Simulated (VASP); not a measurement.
Here is a VASP 6.6.1 calculation.

INCAR

```
SYSTEM = ZrC
  PREC = Accurate
  ENCUT = 600
  EDIFF = 1E-6
  ISMEAR = 0
  SIGMA = 0.1
  LREAL = .False.
  LASPH = .True.
  NELM = 120
  ALGO = Normal
  ISIF = 2
  LWAVE = .False.
  LCHARG = .False.
  NBANDS = 15
  GGA_COMPAT = .False.
```

The input KPOINTS:

```
Automatic mesh
0
Gamma
  16 16 16
  0 0 0
```

Contents of POSCAR:

```
ZrC
1.0
    0.0000000000      2.3210065301      2.3210065301
    2.3210065301      0.0000000000      2.3210065301
    2.3210065301      2.3210065301      0.0000000000
Zr C
1 1
Direct
    0.0000000000      0.0000000000      0.0000000000
    0.5000000000      0.5000000000      0.5000000000
```

Potentials or basis: VASP PAW LDA potentials, release 64 (Zr_sv, C).

Launch:

```bash
$ cat potpaw_LDA.64/Zr_sv/POTCAR potpaw_LDA.64/C/POTCAR > POTCAR
$ mpirun -np 1 vasp_std > vasp.out
```

Q: Predict the band gap on the k mesh.

A: Zero (bands 8 and 9 overlap by 1.33 eV).

Q: What does it give for the pressure?

A: 0.4 GPa.

Run time: the LDA single point behind this (2 atoms in its input) needed 51 s of wall time on one MPI rank of Intel Xeon 8481C. The host was shared with other jobs, which can slow a run.
